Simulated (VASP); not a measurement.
# MoS2 (P6_3/mmc) in VASP: notebook, part 2 of 2

VASP 6.6.1.

### Step 3. Single point, r2SCAN (uniaxial z strain -1.0%)

Contents of POSCAR:

```
MoS2
1.0
    3.1730199293      0.0000000000      0.0000000000
   -1.5865099647      2.7479158655      0.0000000000
    0.0000000000      0.0000000000     12.3115369996
Mo S
2 4
Direct
    0.3333333333      0.6666666667      0.2500000000
    0.6666666667      0.3333333333      0.7500000000
    0.6666666667      0.3333333333      0.3762624157
    0.6666666667      0.3333333333      0.1237375843
    0.3333333333      0.6666666667      0.8762624157
    0.3333333333      0.6666666667      0.6237375843
```

Contents of INCAR.step1:

```
SYSTEM = MoS2
  PREC = Accurate
  ENCUT = 520
  ISMEAR = 0
  SIGMA = 0.01
  LREAL = .FALSE.
  LASPH = .TRUE.
  NELM = 100
  NBANDS = 35
  GGA = PE
  ALGO = Normal
  EDIFF = 1E-4
  LWAVE = .TRUE.
  LCHARG = .FALSE.
```

Contents of INCAR.step2:

```
SYSTEM = MoS2
  PREC = Accurate
  ENCUT = 520
  EDIFF = 1E-6
  ISMEAR = 0
  SIGMA = 0.01
  LREAL = .FALSE.
  LASPH = .TRUE.
  NELM = 100
  ALGO = Normal
  ISIF = 2
  LWAVE = .FALSE.
  LCHARG = .TRUE.
  METAGGA = R2SCAN
  LMIXTAU = .TRUE.
  LELF = .TRUE.
  LVHAR = .TRUE.
  NBANDS = 35
  ISTART = 1
```

Contents of KPOINTS:

```
regular mesh
0
G
  12 12 2
  0 0 0
```

Potentials or basis: VASP PAW PBE potentials, release 64 (Mo_sv, S).

Command:

```
> cat potpaw_PBE.64/Mo_sv/POTCAR potpaw_PBE.64/S/POTCAR > POTCAR
> cp INCAR.step1 INCAR
> mpirun -np 1 vasp_std > vasp.out
> cp INCAR.step2 INCAR
> mpirun -np 1 vasp_std > vasp.out
```

OUTCAR:

```text
SYSTEM = MoS2
   PREC = Accurate
   ENCUT = 520
   EDIFF = 1E-6
   ISMEAR = 0
   LREAL = .FALSE.
   LASPH = .TRUE.
   NELM = 100
   ISIF = 2
   METAGGA = R2SCAN
   ISTART = 1

 ion  position               nearest neighbor table
   1  0.333  0.667  0.250-   3 2.40   4 2.40   3 2.40   4 2.40   3 2.40   4 2.40
   2  0.667  0.333  0.750-   5 2.40   6 2.40   5 2.40   6 2.40   5 2.40   6 2.40
   3  0.667  0.333  0.376-   1 2.40   1 2.40   1 2.40
   4  0.667  0.333  0.124-   1 2.40   1 2.40   1 2.40
   5  0.333  0.667  0.876-   2 2.40   2 2.40   2 2.40
   6  0.333  0.667  0.624-   2 2.40   2 2.40   2 2.40

  LATTYP: Found a hexagonal cell.
 ALAT       =     3.1730199293
 C/A-ratio  =     3.8800692318

  Lattice vectors:

 A1 = (   3.1730199293,   0.0000000000,   0.0000000000)
 A2 = (  -1.5865099647,   2.7479158655,   0.0000000000)
 A3 = (   0.0000000000,   0.0000000000,  12.3115369996)

Analysis of symmetry for initial positions (statically):
=====================================================================
 Subroutine PRICEL returns:
 Original cell was already a primitive cell.

 Routine SETGRP: Setting up the symmetry group for a
 hexagonal supercell.

 Subroutine GETGRP returns: Found 24 space group operations
 (whereof 12 operations were pure point group operations)
 out of a pool of 24 trial point group operations.

The static configuration has the point symmetry D_3d.
 The point group associated with its full space group is D_6h.

Analysis of symmetry for dynamics (positions and initial velocities):
=====================================================================
 Subroutine PRICEL returns:
 Original cell was already a primitive cell.

 Routine SETGRP: Setting up the symmetry group for a
 hexagonal supercell.

 Subroutine GETGRP returns: Found 24 space group operations
 (whereof 12 operations were pure point group operations)
 out of a pool of 24 trial point group operations.

The dynamic configuration has the point symmetry D_3d.
[... 125 lines left out ...]
   IALGO  =     38    algorithm
   IMIX   =      4    mixing-type and parameters
     AMIX     =   0.40;   BMIX     =  1.00
     AMIX_MAG =   1.60;   BMIX_MAG =  1.00
  volume/ion in A,a.u.               =      17.89       120.74
  Fermi-wavevector in a.u.,A,eV,Ry     =   1.285720  2.429659 22.491468  1.653076
  Thomas-Fermi vector in A             =   2.417838
   LORBIT       =      0    0 simple, 1 ext, 2 COOP (PROOUT), +10 PAW based schemes
   METAGGA = R2SCAN    functional components
   LHFCALC =     F    Hartree Fock is set to
   AEXX    =    0.0000 exact exchange contribution
   IVDW    =     0    specifies the selected vdW correction
   LEPSILON=     F    determine dielectric tensor
   LRPA    =     F    only Hartree local field effects (RPA)
 non-spin polarized calculation
 Gauss-broadening in eV      SIGMA  =   0.01
  energy-cutoff  :      520.00
  volume of cell :      107.35
 maximum number of plane-waves:      2914
 NGX is ok and might be reduce to    24

 number of electron      51.9999997 magnetization

 Free energy of the ion-electron system (eV)
  ---------------------------------------------------
  ext. energy  EPLUGINS =         0.00000000
  ---------------------------------------------------
  free energy    TOTEN  =       -90.04916212 eV

  energy without entropy =      -90.04916212  energy(sigma->0) =      -90.04916212

 E-fermi :   7.4963     XC(G=0): -11.4832

 val. band max:        7.4018731903   @ k =   0.0000   0.0000   0.0000
 cond. band min:       8.4029188646   @ k =   0.1667   0.1667   0.0000
 fundamental gap:      1.0010456744
 Fermi energy:         7.4962746232

 k-point     1 :       0.0000    0.0000    0.0000
  band No.  band energies     occupation
      1     -56.1252      2.00000
      2     -56.1252      2.00000
      3     -29.5457      2.00000
      4     -29.5457      2.00000
      5     -29.3245      2.00000
      6     -29.3245      2.00000
[... 901 lines left out ...]
     34      11.0213      0.00000
     35      14.5629      0.00000

 [... further k-points ...]
[... 5 lines left out ...]
  --------------------------------------------------------------------------------------
  -------------------------------------------------------------------------------------
  Total        0.9493369      0.9493369      1.0752461     -0.0000000      0.0000000      0.0000000
  in kB       14.1691057     14.1691057     16.0483346     -0.0000000      0.0000000      0.0000000
  external PRESSURE =      14.7955153 kB  Pullay stress =       0.0000000 kB

 VOLUME and BASIS-vectors are now :
 -----------------------------------------------------------------------------
  energy-cutoff  :      520.00
  volume of cell :      107.35
      direct lattice vectors                 reciprocal lattice vectors
     3.173019929  0.000000000  0.000000000     0.315157176  0.181956080  0.000000000
    -1.586509965  2.747915865  0.000000000     0.000000000  0.363912161  0.000000000
     0.000000000  0.000000000 12.311537000     0.000000000  0.000000000  0.081224627

 POSITION                                       TOTAL-FORCE (eV/Angst)
 -----------------------------------------------------------------------------------
     -0.00000      1.83194      3.07788        -0.000000     -0.000000      0.000000
      1.58651      0.91597      9.23365         0.000000      0.000000      0.000000
      1.58651      0.91597      4.63237         0.000000     -0.000000     -0.050495
      1.58651      0.91597      1.52340        -0.000000     -0.000000      0.050495
     -0.00000      1.83194     10.78814         0.000000      0.000000     -0.050495
     -0.00000      1.83194      7.67917        -0.000000      0.000000      0.050495
 -----------------------------------------------------------------------------------
    total drift:                               -0.000000      0.000000     -0.000000

  FREE ENERGIE OF THE ION-ELECTRON SYSTEM (eV)
  ---------------------------------------------------
  free  energy   TOTEN  =       -90.0491621151 eV

  energy  without entropy=      -90.0491621151  energy(sigma->0) =      -90.04916212
```

OUTCAR.step1:

```text
SYSTEM = MoS2
   PREC = Accurate
   ENCUT = 520
   ISMEAR = 0
   LREAL = .FALSE.
   LASPH = .TRUE.
   NELM = 100
[... 1151 lines left out ...]
      1.58651      0.91597      1.52340         0.000000      0.000000     -0.095034
     -0.00000      1.83194     10.78814        -0.000000     -0.000000      0.095034
     -0.00000      1.83194      7.67917        -0.000000     -0.000000     -0.095034
 -----------------------------------------------------------------------------------
    total drift:                               -0.000000      0.000000     -0.000000

  FREE ENERGIE OF THE ION-ELECTRON SYSTEM (eV)
  ---------------------------------------------------
  free  energy   TOTEN  =       -43.6148170940 eV

  energy  without entropy=      -43.6148170940  energy(sigma->0) =      -43.61481709
```

OSZICAR.step1:

```text
N       E                     dE             d eps       ncg     rms          rms(c)
DAV:   1     0.440045541308E+03    0.44005E+03   -0.29349E+04  2956   0.141E+03
DAV:   2    -0.239099643365E+02   -0.46396E+03   -0.44818E+03  3260   0.365E+02
DAV:   3    -0.461227486087E+02   -0.22213E+02   -0.21797E+02  3206   0.731E+01
DAV:   4    -0.465577152519E+02   -0.43497E+00   -0.43376E+00  3169   0.105E+01
DAV:   5    -0.465660924907E+02   -0.83772E-02   -0.83754E-02  3132   0.144E+00    0.342E+01
DAV:   6    -0.443890556484E+02    0.21770E+01   -0.12554E+01  2911   0.226E+01    0.127E+01
DAV:   7    -0.439731453370E+02    0.41591E+00   -0.55604E+00  2837   0.146E+01    0.816E+00
DAV:   8    -0.436128887626E+02    0.36026E+00   -0.84777E-01  2840   0.620E+00    0.292E+00
DAV:   9    -0.436227228186E+02   -0.98341E-02   -0.99834E-02  3061   0.157E+00    0.128E+00
DAV:  10    -0.436148929694E+02    0.78298E-02   -0.32745E-02  2907   0.122E+00    0.410E-01
DAV:  11    -0.436150052343E+02   -0.11226E-03   -0.18543E-03  2930   0.231E-01    0.235E-01
DAV:  12    -0.436148175427E+02    0.18769E-03   -0.50012E-04  2618   0.131E-01    0.114E-01
DAV:  13    -0.436148170940E+02    0.44872E-06   -0.15099E-04  1556   0.654E-02
   1 F= -.43614817E+02 E0= -.43614817E+02  d E =-.133847E-59
```

Run time: 5.3 min. Hardware: 1 thread of AMD EPYC 7R13, shared host; peak memory 0.3 GiB.

Results:

| Property | Result |
| --- | --- |
| Free energy | -90.0492 eV |
| Pressure | 1.5 GPa |
| Largest force | 0.050 eV/Å |
| Band gap on the k mesh | 1.00 eV (least direct gap 1.74 eV) |

Forces on the atoms (eV/Å):
```
Mo   0.000  0.000  0.000
Mo   0.000  0.000  0.000
S    0.000  0.000 -0.050
S    0.000  0.000  0.050
S    0.000  0.000 -0.050
S    0.000  0.000  0.050
```

Stress tensor (GPa, compression positive):
```
1.42 0.00 0.00
0.00 1.42 0.00
0.00 0.00 1.60
```

Levels at points of the mesh, in eV from the valence-band top:
```tsv
k point	band 24	band 25	band 26	band 27	band 28	band 29
(0.00, 0.00, 0.00)	-1.32	-1.16	0.00	2.20	2.20	2.23
(0.50, 0.00, 0.00)	-1.75	-1.48	-1.35	1.66	1.70	2.08
(0.00, 0.00, 0.50)	-2.38	-0.29	-0.29	2.21	2.21	2.21
(0.50, 0.00, 0.50)	-1.85	-1.41	-1.41	1.68	1.68	2.22
```

Caveat: the cell differs from its parent crystal (uniaxial z strain -1.0%); the PAW data sets were made with another functional, which shifts forces and pressure a little.
